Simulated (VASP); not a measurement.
# Mn: single point with PBE

The system is Mn.

```
CELL_PARAMETERS angstrom
-1.37309 1.37309 1.37309
1.37309 -1.37309 1.37309
1.37309 1.37309 -1.37309
ATOMIC_POSITIONS crystal
Mn 0.00000 0.00000 0.00000
```

- Program: VASP 6.6.1
- Task: single point
- Functional: PBE
- Potentials or basis: VASP PAW PBE potentials, release 64 (Mn_pv)
- Cutoff: 520 eV
- k mesh: 28 × 28 × 28
- Occupations: fermi-dirac, width 0.0612256 eV
- Spin: no spin polarisation
- Dipole correction: no
- Further INCAR settings: ALGO = Normal; EDIFF = 1e-07; NBANDS = 12

```
Pressure : 12.2 GPa
```

Levels at points of the mesh, in eV from the Fermi level:
| k point | band 3 | band 4 | band 5 | band 6 | band 7 | band 8 | band 9 | band 10 |
| --- | --- | --- | --- | --- | --- | --- | --- | --- |
| (0.00, 0.00, 0.00) | -48.01 | -8.84 | -1.69 | -1.69 | -1.69 | 0.35 | 0.35 | 24.02 |
| (0.50, 0.00, 0.00) | -48.01 | -5.20 | -3.22 | 0.35 | 0.67 | 0.70 | 2.03 | 9.70 |
| (0.50, 0.50, 0.50) | -48.60 | -5.08 | -5.08 | 1.64 | 1.64 | 1.64 | 10.92 | 10.92 |

Run time: 30 s on 1 thread of Intel(R) Xeon(R) 6975P-C (Granite Rapids), on a shared host, peak memory 0.19 GiB.

Caveat: the run has no spin polarisation. Spin polarisation is off, so any magnetic state and its effect on volume and gap are missing.
